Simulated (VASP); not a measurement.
# GdAl2N3 (R-3m) in VASP: notebook

Runs on GdAl2N3. Level: PBE. Tasks: single point.

All numbers are computed with VASP 6.6.1; they aren't measurements. Logs are shortened: lines on timing, memory, paths and dates and some standing lists are left out, and cuts for length are marked.

**1. The cell of the first run**

It takes space group R-3m (No. 166, trigonal). Conventional cell: a = 5.193 Å, b = 5.193 Å, c = 10.963 Å, α = 90.00°, β = 90.00°, γ = 120.00°. Gd (site symmetry -3m) has 6 N at 2.36 Å and 6 Al at 3.03 Å within 3.1 Å. Within 3.5 Å of Al (site symmetry 3m) lie 9 N at 2.69 to 2.96 Å and 4 Al at 2.85 to 3.11 Å and 3 Gd at 3.03 Å. N (site symmetry 2/m) has 2 Gd at 2.36 Å and 4 N at 2.60 Å and 6 Al at 2.69 to 2.96 Å within 3.1 Å.

**2. Single point, PBE, collinear spin, ferromagnetic start**

Contents of INCAR:

```
SYSTEM = GdAl2N3
  PREC = Accurate
  ENCUT = 520
  EDIFF = 1E-7
  ISMEAR = 0
  SIGMA = 0.1
  LREAL = .FALSE.
  LASPH = .TRUE.
  NELM = 150
  ALGO = Normal
  ISIF = 2
  LWAVE = .FALSE.
  LCHARG = .TRUE.
  ISPIN = 2
  MAGMOM = 7 0 0 0 0 0
  LORBIT = 11
  LMAXMIX = 6
  GGA = PE
  LELF = .TRUE.
  LVHAR = .TRUE.
  NBANDS = 32
```

Contents of KPOINTS:

```
Automatic mesh
0
G
  6 6 6
  0 0 0
```

Contents of POSCAR:

```
GdAl2N3
1.0
    2.5967127400      1.4992128000      3.6542160500
   -2.5967127400      1.4992128000      3.6542160500
    0.0000000000     -2.9984256000      3.6542160500
Gd Al N
1 2 3
Direct
    0.0000000000      0.0000000000      0.0000000000
    0.6297956100      0.6297956100      0.6297956100
    0.3702043900      0.3702043900      0.3702043900
    0.0000000000      0.0000000000      0.5000000000
    0.5000000000      0.0000000000      0.0000000000
    0.0000000000      0.5000000000      0.0000000000
```

Potentials or basis: VASP PAW PBE potentials, release 64 (Gd, Al, N).

Command:

```
$ cat potpaw_PBE.64/Gd/POTCAR potpaw_PBE.64/Al/POTCAR potpaw_PBE.64/N/POTCAR > POTCAR
$ mpirun -np 1 vasp_std > vasp.out
```

OUTCAR:

```text
SYSTEM = GdAl2N3
   PREC = Accurate
   ENCUT = 520
   EDIFF = 1E-7
   ISMEAR = 0
   LREAL = .FALSE.
   LASPH = .TRUE.
   NELM = 150
   ISIF = 2
   ISPIN = 2
   LORBIT = 11
   GGA = PE

 ion  position               nearest neighbor table
   1  0.000  0.000  0.000-   5 2.36   6 2.36   6 2.36   5 2.36   4 2.36   4 2.36   3 3.03   2 3.03
                             3 3.03   2 3.03   3 3.03   2 3.03
   2  0.630  0.630  0.630-   3 2.85   1 3.03   1 3.03   1 3.03   3 3.11   3 3.11   3 3.11
   3  0.370  0.370  0.370-   2 2.85   1 3.03   1 3.03   1 3.03   2 3.11   2 3.11   2 3.11
   4  0.000  0.000  0.500-   1 2.36   1 2.36
   5  0.500  0.000  0.000-   1 2.36   1 2.36
   6  0.000  0.500  0.000-   1 2.36   1 2.36

  LATTYP: Found a trigonal (rhomboedric) cell.
 ALAT       =     4.7269282852
 COS(alpha) =     0.3964409224

  Lattice vectors:

 A1 = (   2.5967127400,   1.4992128000,   3.6542160500)
 A2 = (  -2.5967127400,   1.4992128000,   3.6542160500)
 A3 = (   0.0000000000,  -2.9984256000,   3.6542160500)

Analysis of symmetry for initial positions (statically):
=====================================================================
 Subroutine PRICEL returns:
 Original cell was already a primitive cell.

 Routine SETGRP: Setting up the symmetry group for a
 trigonal (rhombohedral) supercell.

 Subroutine GETGRP returns: Found 12 space group operations
 (whereof 12 operations were pure point group operations)
 out of a pool of 12 trial point group operations.

The static configuration has the point symmetry D_3d.

Analysis of symmetry for dynamics (positions and initial velocities):
=====================================================================
 Subroutine PRICEL returns:
 Original cell was already a primitive cell.

 Routine SETGRP: Setting up the symmetry group for a
 trigonal (rhombohedral) supercell.

 Subroutine GETGRP returns: Found 12 space group operations
 (whereof 12 operations were pure point group operations)
 out of a pool of 12 trial point group operations.

The dynamic configuration has the point symmetry D_3d.

Analysis of structural, dynamic, and magnetic symmetry:
=====================================================================
 Subroutine PRICEL returns:
 Original cell was already a primitive cell.

 Routine SETGRP: Setting up the symmetry group for a
 trigonal (rhombohedral) supercell.

 Subroutine GETGRP returns: Found 12 space group operations
 (whereof 12 operations were pure point group operations)
 out of a pool of 12 trial point group operations.

The overall configuration has the point symmetry D_3d.

 Subroutine INISYM returns: Found 12 space group operations
 (whereof 12 operations are pure point group operations),
 and found     1 'primitive' translations

----------------------------------------------------------------------------------------

                                     Primitive cell

  volume of cell :      85.3557

  direct lattice vectors                    reciprocal lattice vectors
     2.596712740  1.499212800  3.654216050     0.192551141  0.111169453  0.091218836
    -2.596712740  1.499212800  3.654216050    -0.192551141  0.111169453  0.091218836
     0.000000000 -2.998425600  3.654216050     0.000000000 -0.222338906  0.091218836

  length of vectors
     4.726928285  4.726928285  4.726928286     0.240323667  0.240323667  0.240323667

  position of ions in fractional coordinates (direct lattice)
     0.000000000  0.000000000  0.000000000
     0.629795610  0.629795610  0.629795610
     0.370204390  0.370204390  0.370204390
     0.000000000  0.000000000  0.500000000
     0.500000000  1.000000000  0.000000000
     1.000000000  0.500000000  0.000000000

  ion indices of the primitive-cell ions
[... 36 lines left out ...]
  0.000000  0.000000  0.000000      1.000000
  0.166667  0.000000 -0.000000      6.000000
  0.333333  0.000000  0.000000      6.000000
  0.500000  0.000000 -0.000000      3.000000
  0.166667  0.166667  0.000000      6.000000
  0.333333  0.166667 -0.000000     12.000000
[... 16 lines left out ...]
  0.500000  0.500000  0.166667      6.000000
 -0.333333  0.500000  0.166667     12.000000
 [... further k-points ...]
   k-points           NKPTS =     32   k-points in BZ     NKDIM =     32   number of bands    NBANDS=     32
   number of dos      NEDOS =    301   number of ions     NIONS =      6
   total plane-waves  NPLWV =  46656
   dimension x,y,z NGX =    36 NGY =   36 NGZ =   36
   dimension x,y,z NGXF=    72 NGYF=   72 NGZF=   72
   ions per type =               1   2   3
   NGX,Y,Z   is equivalent  to a cutoff of  12.66, 12.66, 12.66 a.u.
   NGXF,Y,Z  is equivalent  to a cutoff of  25.32, 25.32, 25.32 a.u.
 SYSTEM =  GdAl2N3
   PREC   = accura    normal or accurate (medium, high low for compatibility)
   ISTART =      0    job   : 0-new  1-cont  2-samecut
   ICHARG =      2    charge: 1-file 2-atom 10-const
   ISPIN  =      2    spin polarized calculation?
   LNONCOLLINEAR =      F non collinear calculations
   LSORBIT =      F    spin-orbit coupling
   LASPH  =      T    aspherical Exc in radial PAW
   ENCUT  =  520.0 eV  38.22 Ry    6.18 a.u.   8.79  8.79  8.79*2*pi/ulx,y,z
   NELM   =    150;   NELMIN=  2; NELMDL= -5     # of ELM steps
   EDIFF  = 0.1E-06   stopping-criterion for ELM
   LREAL  =      F    real-space projection
   EDIFFG = 0.1E-05   stopping-criterion for IOM
   NSW    =      0    number of steps for IOM
   IBRION =     -1    ionic relax: 0-MD 1-quasi-New 2-CG
   NFREE  =      0    steps in history (QN), initial steepest desc. (CG)
   ISIF   =      2    stress and relaxation
   ISYM   =      2    0-nonsym 1-usesym 2-fastsym
   POTIM  = 0.5000    time-step for ionic-motion
   TEBEG  =    0.0;   TEEND  =   0.0 temperature during run
   PSTRESS=    0.0 pullay stress
   NELECT =      39.0000    total number of electrons
   NUPDOWN=      -1.0000    fix difference up-down
   EMIN   =  10.00;   EMAX   =-10.00  energy-range for DOS
   EFERMI =   0.00;   METHOD = LEGACY
   ISMEAR =     0;   SIGMA  =   0.10  broadening in eV -4-tet -1-fermi 0-gaus
   EFERMI_NEDOS =   21; number of points for ismear=-14 and -15
   IALGO  =     38    algorithm
   IMIX   =      4    mixing-type and parameters
     AMIX     =   0.40;   BMIX     =  1.00
     AMIX_MAG =   1.60;   BMIX_MAG =  1.00
  volume/ion in A,a.u.               =      14.23        96.00
  Fermi-wavevector in a.u.,A,eV,Ry     =   1.260914  2.382782 21.631960  1.589904
  Thomas-Fermi vector in A             =   2.394400
   LORBIT       =     11    0 simple, 1 ext, 2 COOP (PROOUT), +10 PAW based schemes
   GGA     = PE    functional components
   LHFCALC =     F    Hartree Fock is set to
   AEXX    =    0.0000 exact exchange contribution
   IVDW    =     0    specifies the selected vdW correction
   LEPSILON=     F    determine dielectric tensor
   LRPA    =     F    only Hartree local field effects (RPA)
 spin polarized calculation
 Gauss-broadening in eV      SIGMA  =   0.10
  energy-cutoff  :      520.00
  volume of cell :       85.36
 maximum number of plane-waves:      2318
   NGX = 17   NGY = 17   NGZ = 17

 number of electron      39.0000008 magnetization       6.4560478

 Free energy of the ion-electron system (eV)
  ---------------------------------------------------
  ext. energy  EPLUGINS =         0.00000000
  ---------------------------------------------------
  free energy    TOTEN  =       -38.42829868 eV

  energy without entropy =      -38.40829416  energy(sigma->0) =      -38.41829642

 E-fermi :   4.9326     XC(G=0): -10.8218

 val. band max:        4.9181750645   @ k =   0.1667   0.0000  -0.0000
 cond. band min:       4.9339810873   @ k =  -0.3333   0.3333   0.0000
 fundamental gap:      0.0158060228
 Fermi energy:         4.9326447595

 spin component 1

 k-point     1 :       0.0000    0.0000    0.0000
  band No.  band energies     occupation
      1     -38.3327      1.00000
      2     -16.0498      1.00000
      3     -16.0498      1.00000
      4     -15.8383      1.00000
      5      -9.5899      1.00000
      6      -7.4667      1.00000
[... 805 lines left out ...]
     30       9.9929      0.00000
     31      11.0735      0.00000

 [... further k-points ...]

 spin component 2

 k-point     1 :       0.0000    0.0000    0.0000
  band No.  band energies     occupation
      1     -35.3014      1.00000
      2     -14.0219      1.00000
      3     -14.0219      1.00000
      4     -13.8223      1.00000
      5      -9.6968      1.00000
      6      -7.6452      1.00000
[... 805 lines left out ...]
     30      10.2094      0.00000
     31      11.5894      0.00000

 [... further k-points ...]

 [bands above 31 left out]

------------------------ aborting loop because EDIFF is reached ----------------------------------------

  FORCE on cell =-STRESS in cart. coord.  units (eV):
  Direction    XX          YY          ZZ          XY          YZ          ZX
  --------------------------------------------------------------------------------------
  -------------------------------------------------------------------------------------
  Total        1.8950020      1.8950020     -8.9447415      0.0000000      0.0000000     -0.0000000
  in kB       35.5703060     35.5703060   -167.8980745      0.0000000      0.0000000     -0.0000000
  external PRESSURE =     -32.2524875 kB  Pullay stress =       0.0000000 kB

 VOLUME and BASIS-vectors are now :
 -----------------------------------------------------------------------------
  energy-cutoff  :      520.00
  volume of cell :       85.36
      direct lattice vectors                 reciprocal lattice vectors
     2.596712740  1.499212800  3.654216050     0.192551141  0.111169453  0.091218836
    -2.596712740  1.499212800  3.654216050    -0.192551141  0.111169453  0.091218836
     0.000000000 -2.998425600  3.654216050     0.000000000 -0.222338906  0.091218836

 POSITION                                       TOTAL-FORCE (eV/Angst)
 -----------------------------------------------------------------------------------
      0.00000      0.00000      0.00000         0.000000     -0.000000     -0.000000
      0.00000      0.00000      6.90423         0.000000      0.000000      0.775023
      0.00000      0.00000      4.05842         0.000000     -0.000000     -0.775023
      0.00000     -1.49921      1.82711         0.000000      0.000000     -0.000000
      1.29836      0.74961      1.82711        -0.000000      0.000000     -0.000000
     -1.29836      0.74961      1.82711        -0.000000      0.000000     -0.000000
 -----------------------------------------------------------------------------------
    total drift:                                0.000000      0.000000     -0.000000

  FREE ENERGIE OF THE ION-ELECTRON SYSTEM (eV)
  ---------------------------------------------------
  free  energy   TOTEN  =       -38.4282986775 eV

  energy  without entropy=      -38.4082941568  energy(sigma->0) =      -38.41829642

 total charge

# of ion       s       p       d       f       tot
--------------------------------------------------
    1        2.041   5.672   0.647   7.011  15.371
    2        0.501   0.204   0.000   0.000   0.704
    3        0.501   0.204   0.000   0.000   0.704
    4        1.338   2.108   0.000   0.000   3.446
    5        1.338   2.108   0.000   0.000   3.446
    6        1.338   2.108   0.000   0.000   3.446
--------------------------------------------------
tot          7.057  12.402   0.647   7.011  27.117

 magnetization (x)

# of ion       s       p       d       f       tot
--------------------------------------------------
    1       -0.003  -0.077   0.058   6.669   6.646
    2       -0.020   0.006   0.000   0.000  -0.014
    3       -0.020   0.006   0.000   0.000  -0.014
    4       -0.003  -0.099   0.000   0.000  -0.102
    5       -0.003  -0.099   0.000   0.000  -0.102
    6       -0.003  -0.099   0.000   0.000  -0.102
--------------------------------------------------
tot         -0.053  -0.363   0.058   6.669   6.311
```

It took 6.8 min on 1 thread of Intel Xeon Platinum 8559C (Emerald Rapids), shared host; peak memory 0.35 GiB.

What came out:

| Quantity | Value |
| --- | --- |
| Free energy | -38.4283 eV |
| Pressure | -3.2 GPa |
| Largest force | 0.775 eV/Å |
| Net moment | 6.46 μB per cell |
| Site moments | Gd +6.65; Al -0.01; N -0.10 μB |
| Valence electrons inside the program's atomic spheres | Gd 15.37; Al 0.70; N 3.45 |

Forces in eV/Å, atoms in the order of the input:
```
Gd   0.000  0.000  0.000
Al   0.000  0.000  0.775
Al   0.000  0.000 -0.775
N    0.000  0.000  0.000
N    0.000  0.000  0.000
N    0.000  0.000  0.000
```

Levels at points of the mesh, in eV from the Fermi level:
Spin up:
```
           k point  band 19  band 20  band 21  band 22  band 23  band 24  band 25  band 26  band 27  band 28
(0.00, 0.00, 0.00)    -1.42    -1.19    -1.19    -0.78    -0.78     0.71     0.85     1.30     1.36     1.36
(0.50, 0.00, 0.00)    -2.49    -2.12    -2.06    -0.94    -0.81     0.55     1.30     1.63     2.80     2.84
(0.50, 0.50, 0.00)    -2.84    -2.10    -1.68    -0.44     0.57     0.78     1.00     2.03     2.39     2.87
(0.50, 0.50, 0.50)    -2.80    -2.80    -2.53     0.78     1.03     1.03     1.10     2.96     2.96     3.53
```
Spin down:
```csv
k point,band 14,band 15,band 16,band 17,band 18,band 19
"(0.00, 0.00, 0.00)",-1.45,-0.58,-0.58,0.36,0.40,0.40
"(0.50, 0.00, 0.00)",-2.14,-1.27,-1.24,0.15,0.40,1.82
"(0.50, 0.50, 0.00)",-1.71,-0.98,0.11,0.47,0.84,1.64
"(0.50, 0.50, 0.50)",-3.10,0.60,0.88,0.88,1.00,2.13
```

Caveat: spin-orbit coupling is left out, which moves the levels of the heavy elements; a cell with one magnetic atom can't hold antiferromagnetic order, which such compounds often take; without U or exact exchange the f levels are misplaced, which can close gaps and shift moments and volumes. The state reached can hang on the start; a lower one may exist.

**3. Single point, PBE, collinear spin, ferromagnetic start**

This run uses another cell than the first one, of 18.08 Å³/atom, 1.271 times its volume.

Contents of INCAR:

```
PREC = Accurate
ENCUT = 520
EDIFF = 1E-6
ISMEAR = 0
SIGMA = 0.1
LREAL = F
LASPH = T
NELM = 150
ALGO = Normal
ISIF = 2
LWAVE = F
LCHARG = F
ISPIN = 2
MAGMOM = 7 0 0 0 0 0
LORBIT = 11
LMAXMIX = 6
GGA = PE
NBANDS = 32
```

Contents of KPOINTS:

```
Automatic mesh
0
Gamma
  6 6 6
```

Contents of POSCAR:

```
GdAl2N3
1.0
    2.8846309661      1.6654424648      3.7640641760
   -2.8846309661      1.6654424648      3.7640641760
    0.0000000000     -3.3308849295      3.7640641760
Gd Al N
1 2 3
Direct
    0.0000000000      0.0000000000      0.0000000000
    0.7670018344      0.7670018344      0.7670018344
    0.2329981656      0.2329981656      0.2329981656
    0.0000000000      0.0000000000      0.5000000000
    0.5000000000      0.0000000000      0.0000000000
    0.0000000000      0.5000000000      0.0000000000
```

Potentials or basis: VASP PAW PBE potentials, release 64 (Gd, Al, N).

Command:

```
$ cat potpaw_PBE.64/Gd/POTCAR potpaw_PBE.64/Al/POTCAR potpaw_PBE.64/N/POTCAR > POTCAR
$ mpirun -np 1 vasp_std > vasp.out
```

Run time: 8.4 min. Hardware: 1 thread of Intel Xeon Platinum 8559C (Emerald Rapids), shared host; peak memory 0.43 GiB.

Results (log left out):

| Item | Value |
| --- | --- |
| Free energy | -46.2083 eV |
| Pressure | 0.3 GPa |
| Largest force | 0.017 eV/Å |
| Net moment | 6.68 μB per cell |
| Site moments | Gd +6.75; Al +0.01; N -0.09 μB |
| Valence electrons inside the program's atomic spheres | Gd 15.21; Al 0.82; N 3.72 |

Forces in eV/Å, atoms in the order of the input:
```
Gd   0.000  0.000  0.000
Al   0.000  0.000 -0.017
Al   0.000  0.000  0.017
N    0.000  0.000  0.000
N    0.000  0.000  0.000
N    0.000  0.000  0.000
```

Stress tensor (GPa, compression positive):
```
0.32 0.00 0.00
0.00 0.32 0.00
0.00 0.00 0.15
```

Levels at points of the mesh, in eV from the Fermi level:
Spin up:
```csv
k point,band 19,band 20,band 21,band 22,band 23,band 24,band 25,band 26,band 27,band 28
"(0.00, 0.00, 0.00)",-1.92,-1.92,-1.87,-0.23,-0.23,0.63,1.73,1.73,2.95,3.19
"(0.50, 0.00, 0.00)",-2.76,-1.61,-1.42,-1.16,-0.43,0.02,1.43,3.10,3.73,4.09
"(0.50, 0.50, 0.00)",-2.85,-2.46,-1.78,-1.43,-0.14,1.26,2.08,2.85,3.81,4.45
"(0.50, 0.50, 0.50)",-2.98,-2.98,-1.16,-1.16,0.71,1.10,2.05,4.38,4.38,4.90
```
Spin down:
| k point | band 14 | band 15 | band 16 | band 17 | band 18 | band 19 |
| --- | --- | --- | --- | --- | --- | --- |
| (0.00, 0.00, 0.00) | -1.71 | -0.85 | -0.85 | 0.16 | 1.43 | 1.61 |
| (0.50, 0.00, 0.00) | -1.69 | -1.52 | -0.46 | -0.23 | 0.90 | 1.48 |
| (0.50, 0.50, 0.00) | -1.91 | -1.79 | -0.37 | 0.79 | 1.44 | 1.45 |
| (0.50, 0.50, 0.50) | -1.28 | -1.28 | 0.37 | 0.93 | 1.38 | 1.48 |

Caveat: spin-orbit coupling is left out, which moves the levels of the heavy elements; a cell with one magnetic atom can't hold antiferromagnetic order, which such compounds often take; without U or exact exchange the f levels are misplaced, which can close gaps and shift moments and volumes.
